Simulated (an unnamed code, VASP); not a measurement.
# MnNiSb2 in VASP and in the unnamed code

```
CELL_PARAMETERS angstrom
3.99534 0.00000 0.00000
-1.99767 3.46006 0.00000
0.00000 0.00000 5.46180
ATOMIC_POSITIONS crystal
Mn 0.00000 0.00000 0.50000
Ni 0.00000 0.00000 0.00000
Sb 0.33333 0.66667 0.23438
Sb 0.66667 0.33333 0.76562
```

Alike in both runs: task single point; functional r2SCAN; k mesh 12 × 12 × 8; occupations gaussian, width 0.1 eV; no spin polarisation.

```csv
,VASP,unnamed code
version,VASP 6.6.1,unnamed code
potentials or method,"VASP PAW PBE potentials, release 64 (Mn_pv, Ni, Sb), cutoff 520 eV","scalar-relativistic, plane waves, PAW"
valence electrons in the cell,33,63
```

|  | VASP | unnamed code | unnamed code less VASP |
| --- | --- | --- | --- |
| gap on the k mesh at the Fermi level (eV) | none | none | - |
| pressure (GPa) | -9.7 | -9.7 | -0.04 |
| traceless stress, the component that is largest in VASP (GPa) | 1.20 | 1.14 | -0.061 |
| rms of the force components (eV/Å) | 0.336 | 0.333 | -0.0036 |

VASP's potentials were made for PBE, not for r2SCAN. Atom by atom the forces differ by 0.004 eV/Å (rms over components). A gap of «none» marks a metal or a gap that the smearing closes. With one functional, cell and mesh, what is left measures potentials, basis and numerics. VASP's potentials hold 33 valence electrons a cell and the unnamed code's 63, so a difference there can come from the potentials and not from the codes.

Neither program's run includes spin-orbit coupling.

Cost of the runs:

|  | VASP | unnamed code |
| --- | --- | --- |
| wall time | not given | 65 s |
| run on | 1 core | 1 thread |
| processor | Intel Xeon Platinum 8259CL (Skylake/Cascade Lake) | Arm Neoverse V1 |
| launch command | `mpirun -np 1 vasp_std > vasp.out` | `dft run input.yaml --threads 1 --pin off --max-ram 2560MiB --backend cpu --events-out ev --progress --plain --runs-dir out` |

Each run was timed once on a host shared with other jobs, which can slow it. A run may also have computed things that aren't shown. The unnamed code was a development build. These times show the scale of the cost.
